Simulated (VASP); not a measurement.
Cd12HF24 (a cell with a defect): single point with PBE

Cd12HF24 (a cell with a defect):

```
Cd F H
1.0
     0.00000    5.38800    5.38800
     5.38800    0.00000    5.38800
     8.08200    8.08200    0.00000
Cd F H
12 24 1
Direct
  0.00081 0.99994 0.99977
  0.00006 0.99905 0.33447
  0.00113 0.00008 0.66590
  0.00079 0.49929 0.99982
  0.00083 0.49938 0.33361
  0.00074 0.49936 0.66673
  0.50038 0.99967 0.99985
  0.50054 0.99971 0.33365
  0.50027 0.99988 0.66682
  0.50107 0.50026 0.99901
  0.50018 0.49915 0.33379
  0.50011 0.49909 0.66758
  0.12609 0.12485 0.08264
  0.12595 0.12500 0.41694
  0.12531 0.12486 0.75016
  0.12982 0.62322 0.08259
  0.12550 0.62345 0.41725
  0.12585 0.62442 0.74978
  0.62415 0.12874 0.08224
  0.62473 0.12474 0.41729
  0.62543 0.12460 0.75008
  0.62394 0.62341 0.08247
  0.62421 0.62316 0.41954
  0.62574 0.62479 0.74989
  0.37553 0.37380 0.25101
  0.37548 0.37428 0.58345
  0.37507 0.37439 0.91643
  0.37152 0.87572 0.25115
  0.37565 0.87489 0.58347
  0.37516 0.87602 0.91609
  0.87686 0.37075 0.25088
  0.87561 0.37443 0.58353
  0.87666 0.37447 0.91633
  0.87671 0.87616 0.25092
  0.87557 0.87449 0.58354
  0.87718 0.87542 0.91411
  0.75023 0.74978 0.16695
```

| Item | Value |
| --- | --- |
| Program | VASP 6.6.1 |
| Task | single point |
| Functional | PBE |
| Potentials or basis | VASP PAW PBE potentials, release 64 (Cd, F, H) |
| Cutoff | 520 eV |
| k mesh | 2 × 2 × 2 |
| Occupations | gaussian, width 0.05 eV |
| Spin | collinear spin |

* Largest force: 0.771 eV/Å
* Net moment: 0.00 μB per cell
* Valence electrons inside the program's atomic spheres: Cd 10.11, 10.10 (each value once); F 6.08, 6.06 (each value once); H 0.26

Forces on the atoms (eV/Å):
```
Cd  -0.079 -0.079  0.752
Cd   0.188  0.186 -0.201
Cd  -0.104 -0.102  0.078
Cd  -0.742 -0.084  0.074
Cd   0.084  0.746 -0.072
Cd   0.023 -0.019  0.001
Cd  -0.086 -0.749  0.074
Cd   0.750  0.081 -0.073
Cd  -0.024  0.020  0.003
Cd  -0.189 -0.188  0.200
Cd   0.077  0.078 -0.750
Cd   0.103  0.102 -0.083
F    0.122  0.120 -0.117
F   -0.140 -0.138  0.041
F    0.026  0.030 -0.142
F    0.380 -0.349 -0.387
F   -0.059 -0.155  0.161
F    0.133  0.056 -0.018
F   -0.347  0.389 -0.388
F   -0.159 -0.057  0.153
F    0.056  0.134 -0.017
F    0.385  0.389  0.348
F   -0.445 -0.444  0.446
F    0.051  0.053 -0.091
F   -0.117 -0.126  0.114
F   -0.028 -0.034  0.144
F    0.138  0.142 -0.041
F   -0.384  0.351  0.390
F   -0.132 -0.057  0.016
F    0.056  0.163 -0.159
F    0.351 -0.382  0.385
F   -0.055 -0.132  0.022
F    0.157  0.055 -0.157
F   -0.390 -0.385 -0.351
F   -0.049 -0.050  0.087
F    0.445  0.436 -0.441
H    0.005 -0.001 -0.003
```

Levels at points of the mesh, in eV from the Fermi level:
Spin up:
| k point | band 153 | band 154 | band 155 | band 156 | band 157 | band 158 | band 159 | band 160 |
| --- | --- | --- | --- | --- | --- | --- | --- | --- |
| (0.00, 0.00, 0.00) | -0.32 | -0.19 | -0.18 | -0.17 | 0.16 | 3.28 | 5.53 | 5.94 |
| (0.50, 0.00, 0.00) | -0.31 | -0.30 | -0.22 | -0.20 | 0.41 | 4.67 | 5.02 | 5.64 |
| (0.00, 0.50, 0.00) | -0.31 | -0.30 | -0.22 | -0.20 | 0.41 | 4.67 | 5.02 | 5.64 |
| (0.00, 0.50, 0.50) | -0.30 | -0.30 | -0.21 | -0.20 | 0.40 | 4.60 | 4.95 | 5.71 |
| (0.50, 0.00, 0.50) | -0.30 | -0.30 | -0.21 | -0.21 | 0.40 | 4.60 | 4.95 | 5.71 |
| (0.50, 0.50, 0.00) | -0.33 | -0.27 | -0.25 | -0.23 | 0.38 | 4.92 | 5.18 | 5.27 |
| (0.00, 0.00, 0.50) | -0.31 | -0.19 | -0.18 | -0.17 | 0.28 | 3.91 | 4.19 | 6.65 |
| (0.50, 0.50, 0.50) | -0.33 | -0.27 | -0.19 | -0.18 | 0.42 | 4.51 | 4.86 | 6.23 |
Spin down:
| k point | band 152 | band 153 | band 154 | band 155 | band 156 | band 157 | band 158 | band 159 | band 160 | band 161 |
| --- | --- | --- | --- | --- | --- | --- | --- | --- | --- | --- |
| (0.00, 0.00, 0.00) | -0.41 | -0.32 | -0.19 | -0.18 | -0.17 | 0.16 | 3.28 | 5.53 | 5.94 | 6.66 |
| (0.50, 0.00, 0.00) | -0.40 | -0.31 | -0.30 | -0.22 | -0.20 | 0.41 | 4.67 | 5.02 | 5.64 | 5.85 |
| (0.00, 0.50, 0.00) | -0.40 | -0.31 | -0.30 | -0.22 | -0.20 | 0.41 | 4.67 | 5.02 | 5.64 | 5.85 |
| (0.00, 0.50, 0.50) | -0.40 | -0.30 | -0.30 | -0.21 | -0.20 | 0.40 | 4.60 | 4.95 | 5.71 | 5.95 |
| (0.50, 0.00, 0.50) | -0.40 | -0.30 | -0.30 | -0.21 | -0.21 | 0.40 | 4.60 | 4.95 | 5.71 | 5.95 |
| (0.50, 0.50, 0.00) | -0.38 | -0.33 | -0.27 | -0.25 | -0.23 | 0.38 | 4.92 | 5.18 | 5.27 | 5.44 |
| (0.00, 0.00, 0.50) | -0.31 | -0.31 | -0.19 | -0.18 | -0.17 | 0.28 | 3.91 | 4.19 | 6.65 | 6.66 |
| (0.50, 0.50, 0.50) | -0.37 | -0.33 | -0.27 | -0.19 | -0.18 | 0.42 | 4.51 | 4.86 | 6.23 | 6.42 |

It took 4 min on 1 × NVIDIA H100 80GB with 1 thread of Intel Xeon 8481C (shared host), peak memory 2 GiB.

Caveat: the k points lie up to 0.50 Å⁻¹ apart; the cell carries a net charge on a neutralising background, which shifts energy and pressure; the cell is charged against a uniform background, so pressure and absolute levels hang on convention.
